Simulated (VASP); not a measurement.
# Al72AgO108 (a cell with a defect) in VASP: further runs

Al72AgO108 (a cell with a defect) is run at these levels: PBE; tasks: single point.

All numbers are computed with VASP 6.6.1; they aren't measurements. Logs are shortened: lines on timing, memory, paths and dates and some standing lists are left out, and cuts for length are marked.

## 1. The cell of the first run

The cell holds a defect, 181 atoms: a = 14.424 Å, b = 14.424 Å, c = 10.361 Å, α = 62.35°, β = 62.35°, γ = 60.00°.

## 2. Single point, PBE

Input file INCAR:

```
SYSTEM = Al72AgO108
PREC = Accurate
ENCUT = 520
EDIFF = 1E-6
ISMEAR = -1
SIGMA = 0.01
LREAL = Auto
LASPH = .TRUE.
NELM = 100
ALGO = Normal
ISIF = 2
LWAVE = .FALSE.
LCHARG = .FALSE.
GGA = PE
NBANDS = 534
NELECT = 874.0
LUSENCCL = .FALSE.
```

Input file KPOINTS:

```
regular mesh
0
G
  1 1 1
  0 0 0
```

Input file POSCAR:

```
Al72AgO108
1.0
   -7.2118252900     12.4912478100      0.0000000000
  -14.4236505700      0.0000000000      0.0000000000
   -4.8078835200      2.7758328500      8.7484141900
Al O Ag
72 108 1
Direct
    0.1178161204      0.1168913184      0.4712692332
    0.0499130465      0.0483517055      0.2782053074
    0.2817082193      0.2843489559      0.2240841985
    0.2154831239      0.2157355600      0.0292738255
    0.1192027482      0.1160486097      0.9719409813
    0.0499789936      0.0483827398      0.7780217161
[... 173 lines left out ...]
    0.9168782500      0.8136455709      0.8750432867
    0.6474863326      0.3411524199     -0.0052804829
```

Potentials or basis: VASP PAW PBE potentials, release 64 (Al, O, Ag).

Run with:

```sh
cat potpaw_PBE.64/Al/POTCAR potpaw_PBE.64/O/POTCAR potpaw_PBE.64/Ag/POTCAR > POTCAR
mpirun -np 1 vasp_gam > vasp.out
```

OUTCAR:

```text
SYSTEM = Al72AgO108
   PREC = Accurate
   ENCUT = 520
   EDIFF = 1E-6
   ISMEAR = -1
   LREAL = Auto
   LASPH = .TRUE.
   NELM = 100
   ISIF = 2
   GGA = PE
   NELECT = 874.0

 ion  position               nearest neighbor table
   1  0.118  0.117  0.471-  78 1.86  74 1.87  77 1.88 105 1.99  79 1.99 154 1.99   6 2.68  56 2.80
                            24 2.81   8 2.83  26 3.23   2 3.25  10 3.25
   2  0.050  0.048  0.278-  74 1.87 101 1.87 150 1.87 148 1.98  99 1.99  73 2.00   5 2.68  19 2.81
                            67 2.81  51 2.82  17 3.24  49 3.25   1 3.25
   3  0.282  0.284  0.224-  75 1.87 109 1.87  88 1.89  86 1.97  78 1.99 113 2.01   8 2.67  10 2.78
                            34 2.81  26 2.83  28 3.19   4 3.25  12 3.28
   4  0.215  0.216  0.029-  73 1.87  76 1.87  75 1.87  84 1.98 119 2.00  92 2.00   7 2.67  29 2.80
                             5 2.81  13 2.82  51 3.23   3 3.25  19 3.25
   5  0.119  0.116  0.972-  84 1.86  80 1.87  83 1.88  99 1.98  73 1.98 148 1.99   2 2.68  52 2.79
                            20 2.81   4 2.81  30 3.22   6 3.26  14 3.27
   6  0.050  0.048  0.778-  80 1.87 107 1.87 156 1.88 105 1.98 154 1.99  79 1.99   1 2.68  23 2.80
                            55 2.81  71 2.82  53 3.21  21 3.24   5 3.26
   7  0.283  0.285  0.724-  81 1.87 115 1.87  94 1.88  92 1.97  84 1.99 119 1.99   4 2.67  14 2.79
                            38 2.83  30 2.83  32 3.19  16 3.25   8 3.26
   8  0.216  0.215  0.529-  79 1.86  82 1.87  81 1.88 113 1.93  78 2.00  86 2.01   3 2.67  25 2.80
                             9 2.82   1 2.83  55 3.18  23 3.24   7 3.26
   9  0.118  0.451  0.472-  90 1.87  86 1.87  89 1.88 166 1.96  91 1.99  81 1.99  14 2.68  64 2.80
[... 223 lines left out ...]
 169  0.750  0.852  0.125-  68 1.87  43 1.87  66 1.96  69 2.00
 170  0.815  0.686  0.373-  65 1.87  66 1.87  64 1.99  59 1.99
[... 8 lines left out ...]
 179  0.685  0.916  0.876-  54 1.86  69 1.86  44 1.98  47 1.99
 180  0.917  0.814  0.875-  22 1.87  69 1.87  68 1.98  71 1.99
 181  0.647  0.341  0.995- 132 2.11 111 2.13 155 2.17 124 2.23  62 2.28 145 2.31 164 2.32  27 2.33
                            37 2.68  28 2.75  36 2.81  53 2.96  61 3.02  52 3.10

  LATTYP: Found a base centered monoclinic cell.
 ALAT       =    22.3331637557
 B/A-ratio  =     0.6458400040
 C/A-ratio  =     0.4639406111
 COS(beta)  =    -0.3285095199

  Lattice vectors:

 A1 = (  -2.4039417700,   9.7154149600,  -8.7484141900)
 A2 = (  -9.6157670500,  -2.7758328500,  -8.7484141900)
 A3 = (  -4.8078835200,   2.7758328500,   8.7484141900)

Analysis of symmetry for initial positions (statically):
=====================================================================
 Subroutine PRICEL returns:
 Original cell was already a primitive cell.

 Routine SETGRP: Setting up the symmetry group for a
 base centered monoclinic supercell.

 Subroutine GETGRP returns: Found  1 space group operations
[... 162 lines left out ...]
   NELECT =     874.0000    total number of electrons
   NUPDOWN=      -1.0000    fix difference up-down
   EMIN   =  10.00;   EMAX   =-10.00  energy-range for DOS
   EFERMI =   0.00;   METHOD = LEGACY
   ISMEAR =    -1;   SIGMA  =   0.01  broadening in eV -4-tet -1-fermi 0-gaus
   EFERMI_NEDOS =   21; number of points for ismear=-14 and -15
   IALGO  =     38    algorithm
   IMIX   =      4    mixing-type and parameters
     AMIX     =   0.40;   BMIX     =  1.00
     AMIX_MAG =   1.60;   BMIX_MAG =  1.00
  volume/ion in A,a.u.               =       8.71        58.77
  Fermi-wavevector in a.u.,A,eV,Ry     =   1.344957  2.541601 24.611720  1.808910
  Thomas-Fermi vector in A             =   2.472909
   LORBIT       =      0    0 simple, 1 ext, 2 COOP (PROOUT), +10 PAW based schemes
   GGA     = PE    functional components
   LHFCALC =     F    Hartree Fock is set to
   AEXX    =    0.0000 exact exchange contribution
   IVDW    =     0    specifies the selected vdW correction
   LEPSILON=     F    determine dielectric tensor
   LRPA    =     F    only Hartree local field effects (RPA)
 non-spin polarized calculation
  energy-cutoff  :      520.00
  volume of cell :     1576.20
 maximum number of plane-waves:     21216
 NGX is ok and might be reduce to   108

 number of electron     874.0000088 magnetization

 Free energy of the ion-electron system (eV)
  ---------------------------------------------------
  ext. energy  EPLUGINS =         0.00000000
  ---------------------------------------------------
  free energy    TOTEN  =     -1349.32207147 eV

  energy without entropy =    -1349.32207147  energy(sigma->0) =    -1349.32207147

 E-fermi :   7.7303     XC(G=0): -11.5953

 val. band max:        7.4251349391   @ k =   0.0000   0.0000   0.0000
 cond. band min:      11.4408329001   @ k =   0.0000   0.0000   0.0000
 fundamental gap:      4.0156979610
 Fermi energy:         7.7302702482

 k-point     1 :       0.0000    0.0000    0.0000
  band No.  band energies     occupation
      1     -13.1216      2.00000
      2     -12.6373      2.00000
      3     -12.6061      2.00000
      4     -12.5782      2.00000
      5     -12.5689      2.00000
      6     -12.4641      2.00000
[... 441 lines left out ...]
    448      14.3454      0.00000
    449      14.3791      0.00000
 [bands above 449 left out]

------------------------ aborting loop because EDIFF is reached ----------------------------------------

  FORCE on cell =-STRESS in cart. coord.  units (eV):
  Direction    XX          YY          ZZ          XY          YZ          ZX
  --------------------------------------------------------------------------------------
  -------------------------------------------------------------------------------------
  Total       12.4196760     14.9177367     18.9834848      1.9532249     -1.6596184      1.8615193
  in kB       12.6243927     15.1636296     19.2963945      1.9854204     -1.6869743      1.8922032
  external PRESSURE =      15.6948056 kB  Pullay stress =       0.0000000 kB

 VOLUME and BASIS-vectors are now :
 -----------------------------------------------------------------------------
  energy-cutoff  :      520.00
  volume of cell :     1576.20
      direct lattice vectors                 reciprocal lattice vectors
    -7.211825290 12.491247810  0.000000000     0.000000000  0.080056053 -0.025401429
   -14.423650570  0.000000000  0.000000000    -0.069330576 -0.040028027 -0.025401429
    -4.807883520  2.775832850  8.748414190     0.000000000  0.000000000  0.114306431

 POSITION                                       TOTAL-FORCE (eV/Angst)
 -----------------------------------------------------------------------------------
     -4.80148      2.77983      4.12286        -0.000022     -0.008469     -0.005666
     -2.39495      1.39573      2.43386        -0.001910     -0.006246      0.009139
     -7.21035      4.14091      1.96038        -0.004172      0.006881     -0.015188
     -4.80647      2.77291      0.25610        -0.002883     -0.003903      0.009432
     -7.20649      4.18694      8.50294         0.000416     -0.006911     -0.003288
     -4.79893      2.78396      6.80646         0.002613     -0.004873      0.008939
[... 173 lines left out ...]
    -22.55521     13.88193      7.65524         0.002684     -0.000453     -0.000210
    -14.37272     10.84909      8.70222         0.000977     -0.014682     -0.002561
 -----------------------------------------------------------------------------------
    total drift:                                0.005562     -0.014313     -0.010728

  FREE ENERGIE OF THE ION-ELECTRON SYSTEM (eV)
  ---------------------------------------------------
  free  energy   TOTEN  =     -1349.3220714659 eV

  energy  without entropy=    -1349.3220714659  energy(sigma->0) =    -1349.32207147
```

stdout:

```text
Offloading initialized ...    1 GPUs detected
 POSCAR found type information on POSCAR AlO Ag
 POSCAR found :  3 types and     181 ions
 scaLAPACK will be used selectively (only on CPU)
 LDA part: xc-table for (Slater+PW92), standard interpolation
 POSCAR, INCAR and KPOINTS ok, starting setup
 FFT: planning ... GRIDC
 FFT: planning ... GRID_SOFT
 FFT: planning ... GRID
 WAVECAR not read
 entering main loop
 the old and the new charge density differ
 old charge density:   875.00000 new  874.00001
    0.752E+01
```

Wall time 3.1 min (1 × NVIDIA H100 80GB with 1 thread of AMD EPYC 7R13 (Zen 3), shared host); peak memory 2.2 GiB.

Results:

- Free energy: -1349.3221 eV
- Largest force: 0.021 eV/Å

Caveat: the k points lie up to 0.72 Å⁻¹ apart; the cell carries a net charge on a neutralising background, which shifts energy and pressure; the cell is charged against a uniform background, so pressure and absolute levels hang on convention.

## 3. Single point, PBE

Input file INCAR:

```
SYSTEM = Al72AgO108
PREC     = Accurate       ! precision mode
ENCUT    = 520            ! plane-wave cutoff, eV
EDIFF    = 1E-6           ! SCF threshold, eV
ISMEAR   = -1             ! smearing method
SIGMA    = 0.01           ! smearing width, eV
LREAL    = Auto         
LASPH    = .TRUE.         ! aspherical terms in the spheres
NELM     = 60             ! most SCF steps
ALGO     = Normal         ! electronic algorithm
ISIF     = 2              ! what is computed and relaxed
LWAVE    = .FALSE.        ! write WAVECAR
LCHARG   = .FALSE.        ! write CHGCAR
GGA      = PE             ! functional
NBANDS   = 534            ! bands
NELECT   = 874.0        
LUSENCCL = .FALSE.
```

Input file KPOINTS:

```
Automatic mesh
0
G
  1 1 1
  0 0 0
```

Input file POSCAR:

```
Al72AgO108
1.0
   -7.2118252900     12.4912478100      0.0000000000
  -14.4236505700      0.0000000000      0.0000000000
   -4.8078835200      2.7758328500      8.7484141900
Al O Ag
72 108 1
Direct
    0.1181602884      0.1165986139      0.4723476950
    0.0495314406      0.0489384705      0.2782781685
    0.2830270120      0.2827556225      0.2253649402
    0.2157733589      0.2147274513      0.0298787182
    0.1171705319      0.1171372681      0.9722554214
    0.0489513856      0.0490647920      0.7789082056
[... 173 lines left out ...]
    0.9163086912      0.8154754334      0.8747271466
    0.5078227640      0.4804178681     -0.2557069859
```

Potentials or basis: VASP PAW PBE potentials, release 64 (Al, O, Ag).

Run with:

```sh
cat potpaw_PBE.64/Al/POTCAR potpaw_PBE.64/O/POTCAR potpaw_PBE.64/Ag/POTCAR > POTCAR
mpirun -np 1 vasp_gam > vasp.out
```

It took 3.1 min on 1 × NVIDIA H100 80GB with 1 thread of AMD EPYC 7R13 (Zen 3), shared host; peak memory 2.2 GiB.

The run converged. Its results:

* Free energy: -1349.3221 eV
* Largest force: 0.017 eV/Å

Levels at points of the mesh, in eV from the Fermi level:
| k point | band 435 | band 436 | band 437 | band 438 | band 439 | band 440 |
| --- | --- | --- | --- | --- | --- | --- |
| (0.00, 0.00, 0.00) | -1.76 | -0.41 | -0.30 | 3.72 | 4.82 | 5.35 |

Caveat: the k points lie up to 0.72 Å⁻¹ apart; the cell carries a net charge on a neutralising background, which shifts energy and pressure; the cell is charged against a uniform background, so pressure and absolute levels hang on convention.

## 4. Single point, PBE

Input file INCAR:

```
PREC = Accurate
ENCUT = 520
EDIFF = 1E-7
ISMEAR = -1
SIGMA = 0.01
LREAL = Auto
LASPH = True
NELM = 100
ALGO = Normal
ISIF = 2
LWAVE = False
LCHARG = False
GGA = PE
NBANDS = 534
NELECT = 874.0
LUSENCCL = False
```

Input file KPOINTS:

```
Automatic mesh
0
Gamma
  1 1 1
```

Input file POSCAR:

```
Al72AgO108
1.0
   -7.2118252900     12.4912478100      0.0000000000
  -14.4236505700      0.0000000000      0.0000000000
   -4.8078835200      2.7758328500      8.7484141900
Al O Ag
72 108 1
Direct
    0.1178161338      0.1168913019      0.4712691821
    0.0499130800      0.0483516994      0.2782052778
    0.2817081924      0.2843489724      0.2240841548
    0.2154830848      0.2157355542      0.0292738769
    0.1192027734      0.1160486064      0.9719409501
    0.0499789807      0.0483827346      0.7780216908
[... 173 lines left out ...]
    0.9168782261      0.8136455626      0.8750432746
    0.6474862966      0.3411524673     -0.0052804999
```

Run with:

```sh
cat potpaw_PBE.64/Al/POTCAR potpaw_PBE.64/O/POTCAR potpaw_PBE.64/Ag/POTCAR > POTCAR
mpirun -np 1 vasp_gam > vasp.out
```

Run time: 4.5 min. Hardware: 1 × NVIDIA H100 80GB with 1 thread of AMD EPYC 7R13 (Zen 3), shared host; peak memory 2.2 GiB.

Results (log left out):

```
Free energy   : -1349.3221 eV
Largest force : 0.021 eV/Å
```

Levels at points of the mesh, in eV from the Fermi level:
| k point | band 435 | band 436 | band 437 | band 438 | band 439 | band 440 |
| --- | --- | --- | --- | --- | --- | --- |
| (0.00, 0.00, 0.00) | -1.78 | -0.41 | -0.30 | 3.71 | 4.81 | 5.32 |

Caveat: the k points lie up to 0.72 Å⁻¹ apart; the cell carries a net charge on a neutralising background, which shifts energy and pressure; the cell is charged against a uniform background, so pressure and absolute levels hang on convention.

## 5. Single point, PBE

Input file INCAR:

```
SYSTEM = Al72AgO108
PREC = Accurate ; ENCUT = 520
EDIFF = 1E-6 ; ISMEAR = -1
SIGMA = 0.01 ; LREAL = Auto
LASPH = .TRUE. ; NELM = 60
ALGO = Normal ; ISIF = 2
LWAVE = .FALSE. ; LCHARG = .FALSE.
GGA = PE ; NBANDS = 534
NELECT = 874.0 ; LUSENCCL = .FALSE.
```

Input file KPOINTS:

```
Automatic mesh
0
G
  1 1 1
  0 0 0
```

Input file POSCAR:

```
Al72AgO108
1.0
   -7.2118252900     12.4912478100      0.0000000000
  -14.4236505700      0.0000000000      0.0000000000
   -4.8078835200      2.7758328500      8.7484141900
Al O Ag
72 108 1
Direct
    0.1197982257      0.1155424846      0.4707569750
    0.0508513240      0.0476368869      0.2773227178
    0.2795065336      0.2853315630      0.2263045573
    0.2161064484      0.2156930870      0.0292091795
    0.1199010933      0.1160193180      0.9715980308
    0.0521950981      0.0460171341      0.7777965071
[... 173 lines left out ...]
    0.9163616146      0.8132509745      0.8757076235
    0.6355616148      0.3446143641     -0.0370575733
```

Run with:

```sh
cat potpaw_PBE.64/Al/POTCAR potpaw_PBE.64/O/POTCAR potpaw_PBE.64/Ag/POTCAR > POTCAR
mpirun -np 1 vasp_gam > vasp.out
```

Run time: 4.5 min. Hardware: 1 × NVIDIA H100 80GB with 1 thread of AMD EPYC 7R13 (Zen 3), shared host; peak memory 2.2 GiB.

Results (log left out):

```
Free energy   : -1348.9884 eV
Largest force : 0.960 eV/Å
```

Levels at points of the mesh, in eV from the Fermi level:
```tsv
k point	band 433	band 434	band 435	band 436	band 437	band 438	band 439	band 440	band 441	band 442
(0.00, 0.00, 0.00)	-1.37	-1.35	-1.29	-0.62	-0.32	4.00	5.06	5.72	6.30	6.36
```

Caveat: the k points lie up to 0.72 Å⁻¹ apart; the cell carries a net charge on a neutralising background, which shifts energy and pressure; the cell is charged against a uniform background, so pressure and absolute levels hang on convention.
